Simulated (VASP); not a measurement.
Input of a VASP 6.6.1 run:

File INCAR:

```
SYSTEM = Al16N16F
PREC     = Accurate       ! precision mode
ENCUT    = 520            ! plane-wave cutoff, eV
EDIFF    = 1E-6           ! SCF threshold, eV
ISMEAR   = -1             ! smearing method
SIGMA    = 0.01           ! smearing width, eV
LREAL    = Auto         
LASPH    = .True.         ! aspherical terms in the spheres
NELM     = 120            ! most SCF steps
ALGO     = Normal         ! electronic algorithm
ISIF     = 2              ! what is computed and relaxed
LWAVE    = .False.        ! write WAVECAR
LCHARG   = .True.         ! write CHGCAR
GGA      = PE             ! functional
LELF     = .True.         ! ELF
LVHAR    = .True.       
NBANDS   = 90             ! bands
NELECT   = 136.0        
GGA_COMPAT= .False.
```

The input KPOINTS:

```
Automatic mesh
0
Gamma
  1 1 1
  0 0 0
```

POSCAR

```
Al16N16F
1.0
    6.2595139092      0.0000000618      0.0000000000
   -3.1297570081      5.4208980298      0.0000000000
    0.0000000000      0.0000000000     10.0348065900
Al N F
16 16 1
Direct
    0.3270286923      0.1646164515      0.2498088795
    0.1670833386      0.3339050040      0.4997331309
    0.3341473951      0.1681806405      0.7497075124
    0.1696784575      0.3390953186      0.9960276415
    0.3342440945      0.6682265209      0.2437774556
    0.1670815439      0.8353924921      0.4997406980
    0.3342453953      0.6682263130      0.7458213149
    0.1696802984      0.8327876266      0.9960205396
    0.8378491354      0.1646124915      0.2498141463
    0.6675776673      0.3348905934      0.5089933257
    0.8342924248      0.1681761446      0.7497123788
    0.6675754340      0.3348876466      1.0010744923
    0.8378508077      0.6754337626      0.2498078887
    0.6685724752      0.8353883436      0.4997357532
    0.8342920320      0.6683187172      0.7497044278
    0.6633750619      0.8327848752      0.9960250156
    0.3454930115      0.1738542507      0.4535478909
    0.1745100589      0.3487658213      0.1830793357
    0.3339433644      0.1680782310      0.9421883116
    0.1674181633      0.3345815234      0.6929509236
    0.3342467506      0.6682327652      0.4402993733
    0.1745174516      0.8279507561      0.1830671852
    0.3342471037      0.6682222776      0.9327929178
    0.1674237366      0.8350520343      0.6929572099
    0.8286195735      0.1738497577      0.4535389034
    0.6675753039      0.3348862048      0.1961455191
    0.8343929261      0.1680722770      0.9421911358
    0.6675768731      0.3348861112      0.7020658562
    0.8286199427      0.6569748588      0.4535546709
    0.6537014075      0.8279477046      0.1830740409
    0.8343933787      0.6685181404      0.9421850285
    0.6678923468      0.8350483596      0.6929528951
    0.0009106037      0.0015426800      0.3175374808
```

Potentials or basis: VASP PAW PBE potentials, release 64 (Al, N, F).

Command:

```bash
$ cat potpaw_PBE.64/Al/POTCAR potpaw_PBE.64/N/POTCAR potpaw_PBE.64/F/POTCAR > POTCAR
$ mpirun -np 1 vasp_gam > vasp.out
```

Problem. What does it give for the largest force?

Solution. 0.017 eV/Å.

Forces in eV/Å, atoms in the order of the input:
```
Al   0.016  0.006 -0.002
Al   0.000 -0.001 -0.001
Al   0.001  0.002  0.002
Al   0.000  0.000 -0.002
Al   0.000  0.002  0.001
Al  -0.002  0.001 -0.003
Al   0.000  0.001 -0.005
Al   0.001  0.002 -0.002
Al  -0.015  0.007 -0.002
Al   0.001  0.003  0.005
Al  -0.001  0.002  0.001
Al   0.000  0.001 -0.002
Al   0.000 -0.016 -0.003
Al   0.003  0.001 -0.003
Al  -0.001  0.000  0.002
Al  -0.001  0.001 -0.003
N   -0.001 -0.001 -0.001
N    0.000 -0.002  0.004
N   -0.002 -0.002  0.000
N    0.000  0.001  0.000
N    0.000 -0.001 -0.004
N   -0.002  0.000  0.005
N    0.000 -0.001  0.004
N    0.001 -0.001  0.000
N    0.001 -0.001 -0.001
N    0.000  0.000 -0.003
N    0.002 -0.002  0.000
N    0.000  0.000 -0.008
N    0.000  0.001 -0.002
N    0.002  0.000  0.004
N    0.000  0.002  0.001
N   -0.001 -0.001  0.000
F   -0.001 -0.004  0.015
```

Caveat: the k points lie up to 1.16 Å⁻¹ apart, too coarse for converged energies, forces and pressures; the cell carries a net charge on a neutralising background, which shifts energy and pressure.

Timing: the PBE single point behind this (33 atoms in its input) took 90 s of wall time on one MPI rank of Intel Xeon 8481C. The host was shared, so the time is rough.
